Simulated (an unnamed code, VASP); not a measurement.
**Two plane-wave programs on BN**

```
B N
1.0
     0.00000    1.78990    1.78990
     1.78990    0.00000    1.78990
     1.78990    1.78990    0.00000
B N
1 1
Direct
  0.00000 0.00000 0.00000
  0.25000 0.25000 0.25000
```

Alike in both runs: task single point; functional LDA; k mesh 10 × 10 × 10; no spin polarisation.

|  | VASP | unnamed code |
| --- | --- | --- |
| version | VASP 6.6.1 | unnamed code |
| potentials or method | VASP PAW LDA potentials, release 64 (B, N), cutoff 600 eV | scalar-relativistic, plane waves, PAW |
| occupations | gaussian, width 0.01 eV | fixed |
| valence electrons in the cell | 8 | 8 |

The unnamed code gave:

- gap on the k mesh at the Fermi level (eV): 4.39
- least direct gap on the mesh (eV): 8.83

Estimate VASP's values.

gap on the k mesh at the Fermi level (eV): 4.38; least direct gap on the mesh (eV): 8.82.

LDA's correlation is that of Perdew and Zunger in VASP and of Perdew and Wang (1992) in the unnamed code.

Time and hardware:

|  | VASP | unnamed code |
| --- | --- | --- |
| wall time | not given | 0.45 s |
| run on | 1 core | 4 threads |
| processor | Intel Xeon Platinum 8488C (Sapphire Rapids) | Intel Xeon Platinum 8259CL (Skylake/Cascade Lake) |
| launch command | `mpirun -np 1 vasp_std > vasp.out` | `dft run input.yaml --threads 4 --pin off --max-ram 10240MiB --backend cpu --events-out ev --progress --plain --runs-dir out` |

Each run was timed once on a shared host, so it is rough. A time includes anything else that the run computed. The unnamed code was a development build. These times show the scale of the cost.
